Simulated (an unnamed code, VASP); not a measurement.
**One calculation of Bi2Te3, two programs**

```xyz
5
Lattice="2.1930 1.2661 9.9624 -2.1930 1.2661 9.9624 0.0000 -2.5323 9.9624" Properties=species:S:1:pos:R:3 pbc="T T T"
Bi    0.0000    0.0000   11.9716
Bi    0.0000    0.0000   17.9155
Te    0.0000    0.0000    0.0000
Te    0.0000    0.0000    6.2295
Te    0.0000    0.0000   23.6576
```

Change from the starting cell: z stretched by -2 %, ions relaxed.

Alike in both runs: functional PBE; k mesh 12 × 12 × 12; occupations fermi-dirac, width 0.02 eV; no spin polarisation.

The unnamed code relaxed the structure, and its values are those at the end. VASP's run is a single point on that final structure, the one shown.

```csv
,VASP,unnamed code
version,VASP 6.6.1,unnamed code
potentials or method,"VASP PAW PBE potentials, release 64 (Bi_d, Te)","plane-wave PAW, scalar-relativistic"
plane-wave cutoff (eV),520,420
valence electrons in the cell,48,78
```

```csv
,VASP,unnamed code,unnamed code less VASP
pressure (GPa),2.8,2.8,+0.02
rms of the force components (eV/Å),0.009,0.004,-0.0051
```

With one functional, cell and mesh, what is left measures potentials, basis and numerics. VASP's potentials hold 48 valence electrons a cell and the unnamed code's 78, so a difference there can come from the potentials and not from the codes. The unnamed code's warnings: stress scf threshold loose.

Neither program's run includes spin-orbit coupling.

Cost of the runs:

- unnamed code: 232 s of wall time on 1 thread of an Intel Xeon Platinum 8259CL (Skylake/Cascade Lake), started by `dft run input.yaml --threads 1 --pin off --max-ram 3072MiB --backend cpu --events-out ev --progress --plain --runs-dir out`.

Each time is that of a single run on a host shared with other jobs, which can slow it. The unnamed code's time covers its whole relaxation, of 3 steps. The unnamed code was a development build. These times show the scale of the cost.
